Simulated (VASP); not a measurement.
# InHgO2 (P4/mmm) in VASP: single point with PBE

Aim: the single point of InHgO2 with PBE.

Program: VASP 6.6.1. These are calculated values, not measurements. Logs are shortened: lines on timing, memory, paths and dates and some standing lists are left out, and cuts for length are marked.

## 1. The cell of the first run

It takes space group P4/mmm (No. 123, tetragonal). The conventional cell has a = 4.437 Å, b = 4.437 Å, c = 3.234 Å, α = 90.00°, β = 90.00°, γ = 90.00°. In (site symmetry 4/mmm) has 8 O at 2.74 Å and 2 In at 3.23 Å and 8 Hg at 3.53 Å within 3.6 Å. Hg (site symmetry 4/mmm) has 4 O at 2.22 Å within 2.9 Å. O (site symmetry mmm) has 2 Hg at 2.22 Å and 4 In at 2.74 Å within 2.9 Å.

## 2. Single point, PBE

The input, POSCAR:

```
InHgO2
1.0
    4.4365832217      0.0000000000      0.0000000000
    0.0000000000      4.4365832217      0.0000000000
    0.0000000000      0.0000000000      3.2336996687
In Hg O
1 1 2
Direct
    0.5000000000      0.5000000000      0.5000000000
    0.0000000000      0.0000000000      0.0000000000
    0.5000000000      0.0000000000      0.0000000000
    0.0000000000      0.5000000000      0.0000000000
```

The input, INCAR.step1:

```
SYSTEM = InHgO2
PREC = Accurate
ENCUT = 520
EDIFF = 1E-6
ISMEAR = 0
SIGMA = 0.1
LREAL = .FALSE.
LASPH = .TRUE.
NELM = 100
ALGO = Normal
ISIF = 2
LWAVE = .FALSE.
LCHARG = .TRUE.
GGA = PE
NBANDS = 26
```

The input, KPOINTS.step1:

```
Automatic mesh
0
G
  10 10 14
  0 0 0
```

The input, INCAR.step2:

```
SYSTEM = InHgO2
PREC = Accurate
ENCUT = 520
EDIFF = 1E-6
ISMEAR = -5
SIGMA = 0.1
LREAL = .FALSE.
LASPH = .TRUE.
NELM = 100
ALGO = Normal
ISIF = 2
LWAVE = .FALSE.
LCHARG = .FALSE.
GGA = PE
LORBIT = 11
NBANDS = 26
NEDOS = 1001
ICHARG = 11
```

The input, KPOINTS.step2:

```
Automatic mesh
0
G
  15 15 21
  0 0 0
```

Potentials or basis: VASP PAW PBE potentials, release 64 (In_d, Hg, O).

Run with:

```sh
> cat potpaw_PBE.64/In_d/POTCAR potpaw_PBE.64/Hg/POTCAR potpaw_PBE.64/O/POTCAR > POTCAR
> cp INCAR.step1 INCAR
> cp KPOINTS.step1 KPOINTS
> mpirun -np 1 vasp_std > vasp.out
> cp INCAR.step2 INCAR
> cp KPOINTS.step2 KPOINTS
> mpirun -np 1 vasp_std > vasp.out
```

OUTCAR:

```text
SYSTEM = InHgO2
   PREC = Accurate
   ENCUT = 520
   EDIFF = 1E-6
   ISMEAR = -5
   LREAL = .FALSE.
   LASPH = .TRUE.
   NELM = 100
   ISIF = 2
   GGA = PE
   LORBIT = 11
   ICHARG = 11

 ion  position               nearest neighbor table
   1  0.500  0.500  0.500-   3 2.74   4 2.74   3 2.74   4 2.74   3 2.74   3 2.74   4 2.74   4 2.74
                             2 3.53   2 3.53   2 3.53   2 3.53   2 3.53   2 3.53   2 3.53   2 3.53
   2  0.000  0.000  0.000-   3 2.22   4 2.22   4 2.22   3 2.22   1 3.53   1 3.53   1 3.53   1 3.53
                             1 3.53   1 3.53   1 3.53   1 3.53
   3  0.500  0.000  0.000-   2 2.22   2 2.22   1 2.74   1 2.74   1 2.74   1 2.74
   4  0.000  0.500  0.000-   2 2.22   2 2.22   1 2.74   1 2.74   1 2.74   1 2.74

  LATTYP: Found a simple tetragonal cell.
 ALAT       =     4.4365832217
 C/A-ratio  =     0.7288716355

  Lattice vectors:

 A1 = (   4.4365832217,   0.0000000000,   0.0000000000)
 A2 = (   0.0000000000,   4.4365832217,   0.0000000000)
 A3 = (   0.0000000000,   0.0000000000,   3.2336996687)

Analysis of symmetry for initial positions (statically):
=====================================================================
 Subroutine PRICEL returns:
 Original cell was already a primitive cell.

 Routine SETGRP: Setting up the symmetry group for a
 simple tetragonal supercell.

 Subroutine GETGRP returns: Found 16 space group operations
 (whereof 16 operations were pure point group operations)
 out of a pool of 16 trial point group operations.

The static configuration has the point symmetry D_4h.

Analysis of symmetry for dynamics (positions and initial velocities):
=====================================================================
 Subroutine PRICEL returns:
 Original cell was already a primitive cell.

 Routine SETGRP: Setting up the symmetry group for a
 simple tetragonal supercell.

 Subroutine GETGRP returns: Found 16 space group operations
 (whereof 16 operations were pure point group operations)
 out of a pool of 16 trial point group operations.

The dynamic configuration has the point symmetry D_4h.

 Subroutine INISYM returns: Found 16 space group operations
 (whereof 16 operations are pure point group operations),
 and found     1 'primitive' translations

----------------------------------------------------------------------------------------

                                     Primitive cell

  volume of cell :      63.6498

  direct lattice vectors                    reciprocal lattice vectors
     4.436583222  0.000000000  0.000000000     0.225398680  0.000000000  0.000000000
     0.000000000  4.436583222  0.000000000     0.000000000  0.225398680  0.000000000
     0.000000000  0.000000000  3.233699669     0.000000000  0.000000000  0.309243313

  length of vectors
     4.436583222  4.436583222  3.233699669     0.225398680  0.225398680  0.309243313

  position of ions in fractional coordinates (direct lattice)
     0.500000000  0.500000000  0.500000000
     0.000000000  0.000000000  0.000000000
     0.500000000  0.000000000  0.000000000
     0.000000000  0.500000000  0.000000000

  ion indices of the primitive-cell ions
   primitive index   ion index
                 1           1
                 2           2
                 3           3
                 4           4

----------------------------------------------------------------------------------------

 KPOINTS: Automatic mesh

Automatic generation of k-mesh.
 Grid dimensions read from file:
 generate k-points for:   15   15   21

 Generating k-lattice:

  Cartesian coordinates                     Fractional coordinates (reciprocal lattice)
     0.015026579  0.000000000  0.000000000     0.066666667  0.000000000  0.000000000
     0.000000000  0.015026579  0.000000000     0.000000000  0.066666667  0.000000000
     0.000000000  0.000000000  0.014725872     0.000000000  0.000000000  0.047619048

  Length of vectors
     0.015026579  0.015026579  0.014725872

  Shift w.r.t. Gamma in fractional coordinates (k-lattice)
     0.000000000  0.000000000  0.000000000

 TETIRR: Found   7051 inequivalent tetrahedra from    28350

 Subroutine IBZKPT returns following result:
 ===========================================

 Found    396 irreducible k-points:

 Following reciprocal coordinates:
            Coordinates               Weight
  0.000000  0.000000  0.000000      1.000000
  0.066667  0.000000  0.000000      4.000000
  0.133333  0.000000  0.000000      4.000000
  0.200000  0.000000  0.000000      4.000000
  0.266667  0.000000  0.000000      4.000000
  0.333333  0.000000  0.000000      4.000000
[... 16 lines left out ...]
  0.266667  0.200000  0.000000      8.000000
  0.333333  0.200000  0.000000      8.000000
 [... further k-points ...]
   k-points           NKPTS =    396   k-points in BZ     NKDIM =    396   number of bands    NBANDS=     26
   number of dos      NEDOS =   1001   number of ions     NIONS =      4
   total plane-waves  NPLWV =  31104
   dimension x,y,z NGX =    36 NGY =   36 NGZ =   24
   dimension x,y,z NGXF=    72 NGYF=   72 NGZF=   48
   ions per type =               1   1   2
   NGX,Y,Z   is equivalent  to a cutoff of  13.49, 13.49, 12.34 a.u.
   NGXF,Y,Z  is equivalent  to a cutoff of  26.98, 26.98, 24.68 a.u.
 SYSTEM =  InHgO2
   PREC   = accura    normal or accurate (medium, high low for compatibility)
   ISTART =      0    job   : 0-new  1-cont  2-samecut
   ICHARG =     11    charge: 1-file 2-atom 10-const
   ISPIN  =      1    spin polarized calculation?
   LNONCOLLINEAR =      F non collinear calculations
   LSORBIT =      F    spin-orbit coupling
   LASPH  =      T    aspherical Exc in radial PAW
   ENCUT  =  520.0 eV  38.22 Ry    6.18 a.u.   8.25  8.25  6.01*2*pi/ulx,y,z
   NELM   =    100;   NELMIN=  2; NELMDL=  0     # of ELM steps
   EDIFF  = 0.1E-05   stopping-criterion for ELM
   LREAL  =      F    real-space projection
   EDIFFG = 0.1E-04   stopping-criterion for IOM
   NSW    =      0    number of steps for IOM
   IBRION =     -1    ionic relax: 0-MD 1-quasi-New 2-CG
   NFREE  =      0    steps in history (QN), initial steepest desc. (CG)
   ISIF   =      2    stress and relaxation
   ISYM   =      2    0-nonsym 1-usesym 2-fastsym
   POTIM  = 0.5000    time-step for ionic-motion
   TEBEG  =    0.0;   TEEND  =   0.0 temperature during run
   PSTRESS=    0.0 pullay stress
   NELECT =      37.0000    total number of electrons
   NUPDOWN=      -1.0000    fix difference up-down
   EMIN   =  10.00;   EMAX   =-10.00  energy-range for DOS
   EFERMI =   0.00;   METHOD = LEGACY
   ISMEAR =    -5;   SIGMA  =   0.10  broadening in eV -4-tet -1-fermi 0-gaus
   EFERMI_NEDOS =   21; number of points for ismear=-14 and -15
   IALGO  =     38    algorithm
   IMIX   =      4    mixing-type and parameters
     AMIX     =   0.40;   BMIX     =  1.00
     AMIX_MAG =   1.60;   BMIX_MAG =  1.00
  volume/ion in A,a.u.               =      15.91       107.38
  Fermi-wavevector in a.u.,A,eV,Ry     =   1.366291  2.581915 25.398677  1.866750
  Thomas-Fermi vector in A             =   2.492444
   LORBIT       =     11    0 simple, 1 ext, 2 COOP (PROOUT), +10 PAW based schemes
   GGA     = PE    functional components
   LHFCALC =     F    Hartree Fock is set to
   AEXX    =    0.0000 exact exchange contribution
   IVDW    =     0    specifies the selected vdW correction
   LEPSILON=     F    determine dielectric tensor
   LRPA    =     F    only Hartree local field effects (RPA)
 non-spin polarized calculation
 Fermi weights with tetrahedron method with Bloechl corrections
  energy-cutoff  :      520.00
  volume of cell :       63.65
 maximum number of plane-waves:      1736
 NGX is ok and might be reduce to    36

 number of electron      36.9999977 magnetization

 Free energy of the ion-electron system (eV)
  ---------------------------------------------------
  ext. energy  EPLUGINS =         0.00000000
  ---------------------------------------------------
  free energy    TOTEN  =       -13.57845878 eV

  energy without entropy =      -13.57845878  energy(sigma->0) =      -13.57845878

 E-fermi :   4.7131     XC(G=0): -10.8141

 val. band max:        4.7357495027   @ k =   0.4000   0.4000   0.0952
 cond. band min:       4.6972876966   @ k =   0.3333   0.3333   0.0000
 fundamental gap:     -0.0384618061
 Fermi energy:         4.7131344130

 k-point     1 :       0.0000    0.0000    0.0000
  band No.  band energies     occupation
      1     -13.6128      2.00000
      2     -13.0585      2.00000
      3      -9.8243      2.00000
      4      -9.6051      2.00000
      5      -9.5115      2.00000
      6      -9.5115      2.00000
[... 18 lines left out ...]
     25      15.1492      0.00000
     26      16.2461      0.00000

 k-point     2 :       0.0667    0.0000    0.0000
  band No.  band energies     occupation
      1     -13.6002      2.00000
      2     -13.0567      2.00000
      3      -9.8242      2.00000
      4      -9.6055      2.00000
      5      -9.5121      2.00000
      6      -9.5115      2.00000
[... 18 lines left out ...]
     25      15.2578      0.00000
     26      15.4278      0.00000

 k-point     3 :       0.1333    0.0000    0.0000
  band No.  band energies     occupation
      1     -13.5641      2.00000
      2     -13.0516      2.00000
      3      -9.8238      2.00000
      4      -9.6065      2.00000
      5      -9.5138      2.00000
      6      -9.5114      2.00000
[... 572 lines left out ...]
 k-point    23 :       0.2667    0.2000    0.0000
  band No.  band energies     occupation
      1     -13.3397      2.00000
      2     -13.0190      2.00000
      3      -9.8220      2.00000
      4      -9.6161      2.00000
      5      -9.5192      2.00000
      6      -9.5160      2.00000
[... 18 lines left out ...]
     25      15.1625      0.00000
     26      16.3992      0.00000

 k-point    24 :       0.3333    0.2000    0.0000
  band No.  band energies     occupation
      1     -13.2705      2.00000
      2     -13.0151      2.00000
      3      -9.8217      2.00000
      4      -9.6191      2.00000
      5      -9.5220      2.00000
      6      -9.5159      2.00000
[... 18 lines left out ...]
     25      14.7328      0.00000
     26      16.4434      0.00000

 [... further k-points ...]

------------------------ aborting loop because EDIFF is reached ----------------------------------------

  FORCE on cell =-STRESS in cart. coord.  units (eV):
  Direction    XX          YY          ZZ          XY          YZ          ZX
  --------------------------------------------------------------------------------------
  -------------------------------------------------------------------------------------
  Total        0.5343771      0.5343771      0.1321643      0.0000000     -0.0000000      0.0000000
  in kB       13.4512143     13.4512143      3.3268095      0.0000000     -0.0000000      0.0000000
  external PRESSURE =      10.0764127 kB  Pullay stress =       0.0000000 kB

 VOLUME and BASIS-vectors are now :
 -----------------------------------------------------------------------------
  energy-cutoff  :      520.00
  volume of cell :       63.65
      direct lattice vectors                 reciprocal lattice vectors
     4.436583222  0.000000000  0.000000000     0.225398680  0.000000000  0.000000000
     0.000000000  4.436583222  0.000000000     0.000000000  0.225398680  0.000000000
     0.000000000  0.000000000  3.233699669     0.000000000  0.000000000  0.309243313

 POSITION                                       TOTAL-FORCE (eV/Angst)
 -----------------------------------------------------------------------------------
      2.21829      2.21829      1.61685         0.000000      0.000000      0.000000
      0.00000      0.00000      0.00000         0.000000      0.000000      0.000000
      2.21829      0.00000      0.00000         0.000000      0.000000      0.000000
      0.00000      2.21829      0.00000         0.000000      0.000000      0.000000
 -----------------------------------------------------------------------------------
    total drift:                                0.000000      0.000000     -0.000000

  FREE ENERGIE OF THE ION-ELECTRON SYSTEM (eV)
  ---------------------------------------------------
  free  energy   TOTEN  =       -13.5784587839 eV

  energy  without entropy=      -13.5784587839  energy(sigma->0) =      -13.57845878

 total charge

# of ion       s       p       d       tot
------------------------------------------
    1        0.921   0.281   9.887  11.089
    2        0.656   0.352   9.419  10.426
    3        1.598   3.264   0.000   4.862
    4        1.598   3.264   0.000   4.862
--------------------------------------------------
tot          4.773   7.162  19.306  31.240
```

Wall time 3.5 min (1 thread of Intel Xeon 6975P-C (Granite Rapids), shared host); peak memory 0.69 GiB.

Results:

| Property | Result |
| --- | --- |
| Valence electrons inside the program's atomic spheres | In 11.09; Hg 10.43; O 4.86 |

Levels at points of the mesh, in eV from the Fermi level:
```tsv
k point	band 16	band 17	band 18	band 19	band 20	band 21	band 22	band 23
(0.00, 0.00, 0.00)	-2.84	-2.84	-2.48	-1.84	-0.93	5.60	5.60	9.89
```

Caveat: spin-orbit coupling is left out, which moves the levels of the heavy elements; an odd number of electrons without spin polarisation forces a metal; a magnetic or distorted state may lie lower.
